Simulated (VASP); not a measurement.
# SiNi2 (P6_3/mmc) in VASP: single point with PBE

Aim: the single point of SiNi2 with PBE.

All numbers are computed with VASP 6.6.1; they aren't measurements. Logs are shortened: lines on timing, memory, paths and dates and some standing lists are left out, and cuts for length are marked.

## (1) The cell of the first run

It takes space group P6_3/mmc (No. 194, hexagonal). Conventional cell: a = 3.805 Å, b = 3.805 Å, c = 4.743 Å, α = 90.00°, β = 90.00°, γ = 120.00°. Within 2.9 Å of Si (site symmetry -6m2) lie 11 Ni at 2.20 to 2.50 Å. Ni (site symmetry -3m) has 8 Ni at 2.37 to 2.50 Å and 6 Si at 2.50 Å within 3.1 Å. Ni (site symmetry -6m2) has 5 Si at 2.20 to 2.37 Å and 6 Ni at 2.50 Å within 2.9 Å.

## (2) Single point, PBE, collinear spin, ferromagnetic start (z stretched by -3 %, then relaxed in part)

File INCAR:

```
SYSTEM = SiNi2
PREC = Accurate
ENCUT = 520
EDIFF = 1E-6
ISMEAR = -1
SIGMA = 0.05
LREAL = .False.
LASPH = .True.
NELM = 150
ALGO = Normal
ISIF = 2
LWAVE = .False.
LCHARG = .True.
ISPIN = 2
MAGMOM = 0 0 1.5 1.5 1.5 1.5
LORBIT = 11
LMAXMIX = 4
GGA = PE
LELF = .True.
LVHAR = .True.
NBANDS = 37
```

File KPOINTS:

```
Automatic mesh
0
Gamma
  14 14 10
  0 0 0
```

File POSCAR:

```
SiNi2
1.0
    3.8050014457      0.0000000000      0.0000000000
   -1.9025007228      3.2952279134      0.0000000000
    0.0000000000      0.0000000000      4.7433000000
Si Ni
2 4
Direct
    0.3333333333      0.6666666667      0.7500000000
    0.6666666667      0.3333333333      0.2500000000
    0.0000000000      0.0000000000      0.0000000000
    0.0000000000      0.0000000000      0.5000000000
    0.3333333333      0.6666666667      0.2500000000
    0.6666666667      0.3333333333      0.7500000000
```

Potentials or basis: VASP PAW PBE potentials, release 64 (Si, Ni).

On the command line:

```sh
$ cat potpaw_PBE.64/Si/POTCAR potpaw_PBE.64/Ni/POTCAR > POTCAR
$ mpirun -np 1 vasp_std > vasp.out
```

OUTCAR:

```text
SYSTEM = SiNi2
   PREC = Accurate
   ENCUT = 520
   EDIFF = 1E-6
   ISMEAR = -1
   LREAL = .False.
   LASPH = .True.
   NELM = 150
   ISIF = 2
   ISPIN = 2
   LORBIT = 11
   GGA = PE

 ion  position               nearest neighbor table
   1  0.333  0.667  0.750-   6 2.20   6 2.20   6 2.20   5 2.37   5 2.37   3 2.50   4 2.50   4 2.50
                             3 2.50   4 2.50   3 2.50
   2  0.667  0.333  0.250-   5 2.20   5 2.20   5 2.20   6 2.37   6 2.37   3 2.50   4 2.50   3 2.50
                             4 2.50   3 2.50   4 2.50
   3  0.000  0.000  0.000-   4 2.37   4 2.37   1 2.50   5 2.50   6 2.50   2 2.50   1 2.50   5 2.50
                             2 2.50   6 2.50   2 2.50   6 2.50   1 2.50   5 2.50
   4  0.000  0.000  0.500-   3 2.37   3 2.37   1 2.50   5 2.50   6 2.50   2 2.50   1 2.50   5 2.50
                             2 2.50   6 2.50   2 2.50   6 2.50   1 2.50   5 2.50
   5  0.333  0.667  0.250-   2 2.20   2 2.20   2 2.20   1 2.37   1 2.37   3 2.50   4 2.50   4 2.50
                             3 2.50   4 2.50   3 2.50
   6  0.667  0.333  0.750-   1 2.20   1 2.20   1 2.20   2 2.37   2 2.37   3 2.50   4 2.50   3 2.50
                             4 2.50   3 2.50   4 2.50

  LATTYP: Found a hexagonal cell.
 ALAT       =     3.8050014457
 C/A-ratio  =     1.2465961098

  Lattice vectors:

 A1 = (   3.8050014457,   0.0000000000,   0.0000000000)
 A2 = (  -1.9025007228,   3.2952279134,   0.0000000000)
 A3 = (   0.0000000000,   0.0000000000,   4.7433000000)

Analysis of symmetry for initial positions (statically):
=====================================================================
 Subroutine PRICEL returns:
 Original cell was already a primitive cell.

 Routine SETGRP: Setting up the symmetry group for a
 hexagonal supercell.

 Subroutine GETGRP returns: Found 24 space group operations
 (whereof 12 operations were pure point group operations)
 out of a pool of 24 trial point group operations.

The static configuration has the point symmetry D_3d.
 The point group associated with its full space group is D_6h.

Analysis of symmetry for dynamics (positions and initial velocities):
=====================================================================
 Subroutine PRICEL returns:
 Original cell was already a primitive cell.

 Routine SETGRP: Setting up the symmetry group for a
 hexagonal supercell.

 Subroutine GETGRP returns: Found 24 space group operations
 (whereof 12 operations were pure point group operations)
 out of a pool of 24 trial point group operations.

The dynamic configuration has the point symmetry D_3d.
 The point group associated with its full space group is D_6h.

Analysis of structural, dynamic, and magnetic symmetry:
=====================================================================
 Subroutine PRICEL returns:
 Original cell was already a primitive cell.

 Routine SETGRP: Setting up the symmetry group for a
 hexagonal supercell.

 Subroutine GETGRP returns: Found 24 space group operations
 (whereof 12 operations were pure point group operations)
 out of a pool of 24 trial point group operations.

The overall configuration has the point symmetry D_3d.
 The point group associated with its full space group is D_6h.

 Subroutine INISYM returns: Found 24 space group operations
 (whereof 12 operations are pure point group operations),
 and found     1 'primitive' translations

----------------------------------------------------------------------------------------

                                     Primitive cell

  volume of cell :      59.4731

  direct lattice vectors                    reciprocal lattice vectors
     3.805001446  0.000000000  0.000000000     0.262811990  0.151734573  0.000000000
    -1.902500723  3.295227913  0.000000000     0.000000000  0.303469146  0.000000000
     0.000000000  0.000000000  4.743300000     0.000000000  0.000000000  0.210823688

  length of vectors
     3.805001446  3.805001446  4.743300000     0.303469146  0.303469146  0.210823688

  position of ions in fractional coordinates (direct lattice)
     0.333333333  0.666666667  0.750000000
     0.666666667  0.333333333  0.250000000
     0.000000000  0.000000000  0.000000000
     0.000000000  0.000000000  0.500000000
     0.333333333  0.666666667  0.250000000
     0.666666667  0.333333333  0.750000000

  ion indices of the primitive-cell ions
   primitive index   ion index
                 1           1
                 2           2
[... 60 lines left out ...]
   total plane-waves  NPLWV =  28224
   dimension x,y,z NGX =    28 NGY =   28 NGZ =   36
   dimension x,y,z NGXF=    56 NGYF=   56 NGZF=   72
   ions per type =               2   4
   NGX,Y,Z   is equivalent  to a cutoff of  12.23, 12.23, 12.62 a.u.
   NGXF,Y,Z  is equivalent  to a cutoff of  24.47, 24.47, 25.23 a.u.
 SYSTEM =  SiNi2
   PREC   = accura    normal or accurate (medium, high low for compatibility)
   ISTART =      0    job   : 0-new  1-cont  2-samecut
   ICHARG =      2    charge: 1-file 2-atom 10-const
   ISPIN  =      2    spin polarized calculation?
   LNONCOLLINEAR =      F non collinear calculations
   LSORBIT =      F    spin-orbit coupling
   LASPH  =      T    aspherical Exc in radial PAW
   ENCUT  =  520.0 eV  38.22 Ry    6.18 a.u.   7.07  7.07  8.82*2*pi/ulx,y,z
   NELM   =    150;   NELMIN=  2; NELMDL= -5     # of ELM steps
   EDIFF  = 0.1E-05   stopping-criterion for ELM
   LREAL  =      F    real-space projection
   EDIFFG = 0.1E-04   stopping-criterion for IOM
   NSW    =      0    number of steps for IOM
   IBRION =     -1    ionic relax: 0-MD 1-quasi-New 2-CG
   NFREE  =      0    steps in history (QN), initial steepest desc. (CG)
   ISIF   =      2    stress and relaxation
   ISYM   =      2    0-nonsym 1-usesym 2-fastsym
   POTIM  = 0.5000    time-step for ionic-motion
   TEBEG  =    0.0;   TEEND  =   0.0 temperature during run
   PSTRESS=    0.0 pullay stress
   NELECT =      48.0000    total number of electrons
   NUPDOWN=      -1.0000    fix difference up-down
   EMIN   =  10.00;   EMAX   =-10.00  energy-range for DOS
   EFERMI =   0.00;   METHOD = LEGACY
   ISMEAR =    -1;   SIGMA  =   0.05  broadening in eV -4-tet -1-fermi 0-gaus
   EFERMI_NEDOS =   21; number of points for ismear=-14 and -15
   IALGO  =     38    algorithm
   IMIX   =      4    mixing-type and parameters
     AMIX     =   0.40;   BMIX     =  1.00
     AMIX_MAG =   1.60;   BMIX_MAG =  1.00
  volume/ion in A,a.u.               =       9.91        66.89
  Fermi-wavevector in a.u.,A,eV,Ry     =   1.524222  2.880362 31.609781  2.323253
  Thomas-Fermi vector in A             =   2.632559
   LORBIT       =     11    0 simple, 1 ext, 2 COOP (PROOUT), +10 PAW based schemes
   GGA     = PE    functional components
   LHFCALC =     F    Hartree Fock is set to
   AEXX    =    0.0000 exact exchange contribution
   IVDW    =     0    specifies the selected vdW correction
   LEPSILON=     F    determine dielectric tensor
   LRPA    =     F    only Hartree local field effects (RPA)
 spin polarized calculation
  energy-cutoff  :      520.00
  volume of cell :       59.47
 maximum number of plane-waves:      1632
   NGX = 15   NGY = 15   NGZ = 17

 number of electron      47.9999975 magnetization      -0.0456066

 number of electron      47.9999975 magnetization       0.0027790

 Free energy of the ion-electron system (eV)
  ---------------------------------------------------
  ext. energy  EPLUGINS =         0.00000000
  ---------------------------------------------------
  free energy    TOTEN  =       -35.25388872 eV

  energy without entropy =      -35.22751284  energy(sigma->0) =      -35.24070078

 E-fermi :  12.6659     XC(G=0): -13.4646

 val. band max:       12.6656711213   @ k =   0.2857   0.0000   0.2000
 cond. band min:      12.6664466303   @ k =   0.2143  -0.0000   0.0000
 fundamental gap:      0.0007755090
 Fermi energy:        12.6659469477

 spin component 1

 k-point     1 :       0.0000    0.0000    0.0000
  band No.  band energies     occupation
      1      -0.7436      1.00000
      2       4.1552      1.00000
      3       5.7069      1.00000
      4       7.0036      1.00000
      5       7.0036      1.00000
      6       8.2830      1.00000
[... 925 lines left out ...]
     35      24.1849      0.00000
     36      25.6638      0.00000

 [... further k-points ...]

 spin component 2

 k-point     1 :       0.0000    0.0000    0.0000
  band No.  band energies     occupation
      1      -0.7433      1.00000
      2       4.1555      1.00000
      3       5.7073      1.00000
      4       7.0039      1.00000
      5       7.0039      1.00000
      6       8.2835      1.00000
[... 925 lines left out ...]
     35      24.1854      0.00000
     36      25.6640      0.00000

 [... further k-points ...]

 [bands above 36 left out]

------------------------ aborting loop because EDIFF is reached ----------------------------------------

  FORCE on cell =-STRESS in cart. coord.  units (eV):
  Direction    XX          YY          ZZ          XY          YZ          ZX
  --------------------------------------------------------------------------------------
  -------------------------------------------------------------------------------------
  Total        9.4770607      9.4770607     11.0499196      0.0000000      0.0000000      0.0000000
  in kB      255.3073783    255.3073782    297.6794295      0.0000000      0.0000000      0.0000000
  external PRESSURE =     269.4313953 kB  Pullay stress =       0.0000000 kB

 VOLUME and BASIS-vectors are now :
 -----------------------------------------------------------------------------
  energy-cutoff  :      520.00
  volume of cell :       59.47
      direct lattice vectors                 reciprocal lattice vectors
     3.805001446  0.000000000  0.000000000     0.262811990  0.151734573  0.000000000
    -1.902500723  3.295227913  0.000000000     0.000000000  0.303469146  0.000000000
     0.000000000  0.000000000  4.743300000     0.000000000  0.000000000  0.210823688

 POSITION                                       TOTAL-FORCE (eV/Angst)
 -----------------------------------------------------------------------------------
     -0.00000      2.19682      3.55747        -0.000000      0.000000      0.000000
      1.90250      1.09841      1.18582         0.000000     -0.000000      0.000000
      0.00000      0.00000      0.00000        -0.000000      0.000000      0.000000
      0.00000      0.00000      2.37165        -0.000000      0.000000      0.000000
     -0.00000      2.19682      1.18582        -0.000000      0.000000      0.000000
      1.90250      1.09841      3.55747         0.000000     -0.000000      0.000000
 -----------------------------------------------------------------------------------
    total drift:                                0.000000     -0.000000      0.000000

  FREE ENERGIE OF THE ION-ELECTRON SYSTEM (eV)
  ---------------------------------------------------
  free  energy   TOTEN  =       -35.2538887220 eV

  energy  without entropy=      -35.2275128428  energy(sigma->0) =      -35.24070078

 total charge

# of ion       s       p       d       tot
------------------------------------------
    1        0.726   0.932   0.000   1.658
    2        0.726   0.932   0.000   1.658
    3        0.475   0.644   8.488   9.606
    4        0.475   0.644   8.488   9.606
    5        0.555   0.715   8.587   9.857
    6        0.555   0.715   8.587   9.857
--------------------------------------------------
tot          3.513   4.582  34.149  42.244

 magnetization (x)

# of ion       s       p       d       tot
------------------------------------------
    1        0.000   0.000   0.000   0.000
    2        0.000   0.000   0.000   0.000
    3       -0.000   0.000   0.000   0.000
    4       -0.000   0.000   0.000   0.000
    5       -0.000  -0.000  -0.000  -0.000
    6       -0.000  -0.000  -0.000  -0.000
--------------------------------------------------
tot          0.000   0.000   0.001   0.001
```

Wall time 13 min (1 thread of Oxide Virtual Turin-like, shared host); peak memory 0.47 GiB.

What came out:

| Property | Result |
| --- | --- |
| Free energy | -35.2539 eV |
| Pressure | 26.9 GPa |
| Band gap on the k mesh | zero (filled and empty bands overlap) |
| Net moment | 0.00 μB per cell |
| Valence electrons inside the program's atomic spheres | Si 1.66; Ni 9.61, 9.86 (each value once) |

Caveat: the cell differs from its parent crystal (z stretched by -3 %, then relaxed in part); the cell stands under pressure; the moments typed at the start vanished in this run.
